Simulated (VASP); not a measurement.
# Ti9Si in VASP: a series of runs, part 2 of 2

VASP 6.6.1.

**3. Single point, PBE**

The input, INCAR:

```
  ALGO = Normal
  DIPOL = 0.5 0.5 0.340
  EDIFF = 1E-7
  ENCUT = 520
  GGA = PE
  IDIPOL = 3
  ISIF = 2
  ISMEAR = 0
  LASPH = T
  LCHARG = F
  LDIPOL = T
  LREAL = F
  LWAVE = F
  NBANDS = 67
  NELM = 60
  PREC = Accurate
  SIGMA = 0.1
```

The input, KPOINTS:

```
k-points
0
Gamma
  7 6 1
```

The input, POSCAR:

```
Ti9Si
1.0
    4.5793473381      0.0000000000      0.0000000000
   -2.2896736690      4.8731803173      0.0000000000
    0.0000000000      0.0000000000     20.8008028311
Ti Si
9 1
Direct
    0.5259511637      0.0519023274      0.1923002700
    0.8311413964      0.6622827928      0.2107665519
    0.1363316291      0.2726632583      0.2292328340
    0.3570925601      0.7141851202      0.3030979621
    0.6640847992      0.3281368264      0.3193552711
    0.9697449144      0.9393324533      0.3378269322
    0.1905287611      0.3816414126      0.4115069858
    0.5011079414      0.0025593214      0.4254608482
    0.8026484359      0.6055378280      0.4471367238
    1.3026484359      1.1055378280      0.5203915999
```

Potentials or basis: VASP PAW PBE potentials, release 64 (Ti_sv, Si).

Started as:

```console
> cat potpaw_PBE.64/Ti_sv/POTCAR potpaw_PBE.64/Si/POTCAR > POTCAR
> mpirun -np 1 vasp_std > vasp.out
```

OUTCAR:

```text
EDIFF = 1E-7
   ENCUT = 520
   GGA = PE
   ISIF = 2
   ISMEAR = 0
   LASPH = T
   LREAL = F
   NELM = 60
   PREC = Accurate

 ion  position               nearest neighbor table
   1  0.526  0.052  0.192-   3 2.64   3 2.64   4 2.83
   2  0.831  0.662  0.211-   5 2.78
   3  0.136  0.273  0.229-   1 2.64   1 2.64   4 2.64   6 2.78
   4  0.357  0.714  0.303-   6 2.64   6 2.64   3 2.64   7 2.78   1 2.83   8 2.91
   5  0.664  0.328  0.319-   8 2.72   2 2.78
   6  0.970  0.939  0.338-   4 2.64   4 2.64   7 2.64   3 2.78   9 2.80
   7  0.191  0.382  0.412-   9 2.64   9 2.64   6 2.64   4 2.78  10 2.87
   8  0.501  0.003  0.425-  10 2.34   5 2.72   4 2.91
   9  0.803  0.606  0.447-   7 2.64   7 2.64   6 2.80
  10  0.303  0.106  0.520-   8 2.34   7 2.87

  LATTYP: Found a base centered orthorhombic cell.
 ALAT       =     4.5793473381
 B/A-ratio  =     2.1283296319
 C/A-ratio  =     4.5423072974

  Lattice vectors:

 A1 = (   2.2896736690,  -4.8731803173,   0.0000000000)
 A2 = (   2.2896736691,   4.8731803173,   0.0000000000)
 A3 = (   0.0000000000,   0.0000000000,  20.8008028311)

Analysis of symmetry for initial positions (statically):
=====================================================================
 Subroutine PRICEL returns:
 Original cell was already a primitive cell.

 Routine SETGRP: Setting up the symmetry group for a
 base centered orthorhombic supercell.

 Subroutine GETGRP returns: Found  1 space group operations
 (whereof  1 operations were pure point group operations)
 out of a pool of  8 trial point group operations.

The static configuration has the point symmetry C_1 .

Analysis of symmetry for dynamics (positions and initial velocities):
[... 176 lines left out ...]
   LRPA    =     F    only Hartree local field effects (RPA)
 non-spin polarized calculation
 Gauss-broadening in eV      SIGMA  =   0.10
  energy-cutoff  :      520.00
  volume of cell :      464.19
 maximum number of plane-waves:     12546
 NGX is ok and might be reduce to    36

 dipolmoment           0.000000      0.000000     -0.075727 electrons x Angstroem

 number of electron     112.0000006 magnetization

 dipolmoment           0.000000      0.000000      0.116649 electrons x Angstroem

 Free energy of the ion-electron system (eV)
  ---------------------------------------------------
  ext. energy  EPLUGINS =         0.00000000
  ---------------------------------------------------
  free energy    TOTEN  =       -70.26821299 eV

  energy without entropy =      -70.18590391  energy(sigma->0) =      -70.22705845

 E-fermi :   0.3668     XC(G=0):  -5.2648

 val. band max:        0.3646391821   @ k =  -0.4286   0.3333   0.0000
 cond. band min:       0.3679904267   @ k =   0.2857   0.0000   0.0000
 fundamental gap:      0.0033512446
 Fermi energy:         0.3667895298

 k-point     1 :       0.0000    0.0000    0.0000
  band No.  band energies     occupation
      1     -56.6085      2.00000
      2     -56.5324      2.00000
      3     -56.5044      2.00000
      4     -56.3604      2.00000
      5     -56.2444      2.00000
      6     -56.2079      2.00000
[... 1529 lines left out ...]
     66       1.4133      0.00000
     67       1.5103      0.00000

------------------------ aborting loop because EDIFF is reached ----------------------------------------

 vacuum level on the upper side and lower side of the slab       (xc-potential included)         0.353        -0.570

  FORCE on cell =-STRESS in cart. coord.  units (eV):
  Direction    XX          YY          ZZ          XY          YZ          ZX
  --------------------------------------------------------------------------------------
  -------------------------------------------------------------------------------------
  Total       -4.5355125     -7.4840748      0.4135030     -1.2152735      1.5503319     -2.1642979
  in kB      -15.6545571    -25.8316732      1.4272269     -4.1945798      5.3510513     -7.4701869
  external PRESSURE =     -13.3530011 kB  Pullay stress =       0.0000000 kB

 VOLUME and BASIS-vectors are now :
 -----------------------------------------------------------------------------
  energy-cutoff  :      520.00
  volume of cell :      464.19
      direct lattice vectors                 reciprocal lattice vectors
     4.579347338  0.000000000  0.000000000     0.218371730  0.102602401  0.000000000
    -2.289673669  4.873180317  0.000000000     0.000000000  0.205204802  0.000000000
     0.000000000  0.000000000 20.800802831     0.000000000  0.000000000  0.048075067

 POSITION                                       TOTAL-FORCE (eV/Angst)
 -----------------------------------------------------------------------------------
      2.28967      0.25293      4.00000         0.003711      0.057442      0.051318
      2.28967      3.22742      4.38411         0.014709     -0.276092      0.473994
     -0.00000      1.32874      4.76823         0.031179      0.077303     -0.189717
      0.00000      3.48035      6.30468        -0.090349      0.152251     -0.364345
      2.28975      1.59907      6.64285        -0.054269      0.170197     -0.227459
      2.29003      4.57754      7.02707         0.030226     -0.201008     -0.244992
     -0.00134      1.85981      8.55968         0.351364     -0.217393      0.546683
      2.28889      0.01247      8.84993         0.696119     -0.444144     -0.770140
      2.28912      2.95090      9.30080         0.133730      0.066165      0.715401
      1.14429      0.51430     10.82456        -1.116420      0.615279      0.009256
 -----------------------------------------------------------------------------------
    total drift:                                0.000181     -0.000077      0.000320

  FREE ENERGIE OF THE ION-ELECTRON SYSTEM (eV)
  ---------------------------------------------------
  free  energy   TOTEN  =       -70.2682129853 eV

  energy  without entropy=      -70.1859039116  energy(sigma->0) =      -70.22705845

 vacuum level on the upper side and lower side of the slab         5.184         4.231
```

OSZICAR:

```text
N       E                     dE             d eps       ncg     rms          rms(c)
DAV:   1     0.138779746303E+04    0.13878E+04   -0.60174E+04  3468   0.167E+03
DAV:   2     0.119807279774E+03   -0.12680E+04   -0.12430E+04  3037   0.534E+02
DAV:   3    -0.440582949047E+02   -0.16387E+03   -0.15891E+03  5032   0.169E+02
[... 44 lines left out ...]
DAV:  48    -0.702682080958E+02   -0.70571E-05   -0.83004E-07  3240   0.621E-03    0.239E-03
DAV:  49    -0.702682121573E+02   -0.40615E-05   -0.56609E-07  2824   0.445E-03    0.262E-03
DAV:  50    -0.702682127779E+02   -0.62058E-06   -0.13132E-07  2264   0.204E-03    0.229E-03
DAV:  51    -0.702682129363E+02   -0.15840E-06   -0.12131E-07  2240   0.204E-03    0.154E-03
DAV:  52    -0.702682129853E+02   -0.49034E-07   -0.34259E-08  2072   0.130E-03
   1 F= -.70268213E+02 E0= -.70227058E+02  d E =-.823091E-01
```

Run time: 31 min. Hardware: 1 thread of Intel Xeon 6975P-C (Granite Rapids), shared host; peak memory 0.77 GiB.

Results:

```
Free energy            : -70.2682 eV
Largest force          : 1.275 eV/Å
Band gap on the k mesh : zero (bands 56 and 57 overlap by 0.13 eV)
```

Forces on the atoms (eV/Å):
```
Ti   0.004  0.057  0.051
Ti   0.015 -0.276  0.474
Ti   0.031  0.077 -0.190
Ti  -0.090  0.152 -0.364
Ti  -0.054  0.170 -0.227
Ti   0.030 -0.201 -0.245
Ti   0.351 -0.217  0.547
Ti   0.696 -0.444 -0.770
Ti   0.134  0.066  0.715
Si  -1.116  0.615  0.009
```

Levels at points of the mesh, in eV from the Fermi level:
```csv
k point,band 54,band 55,band 56,band 57,band 58,band 59
"(0.00, 0.00, 0.00)",-0.36,-0.09,0.09,0.17,0.34,0.36
"(0.00, 0.50, 0.00)",-0.34,-0.20,-0.02,0.09,0.24,0.55
```
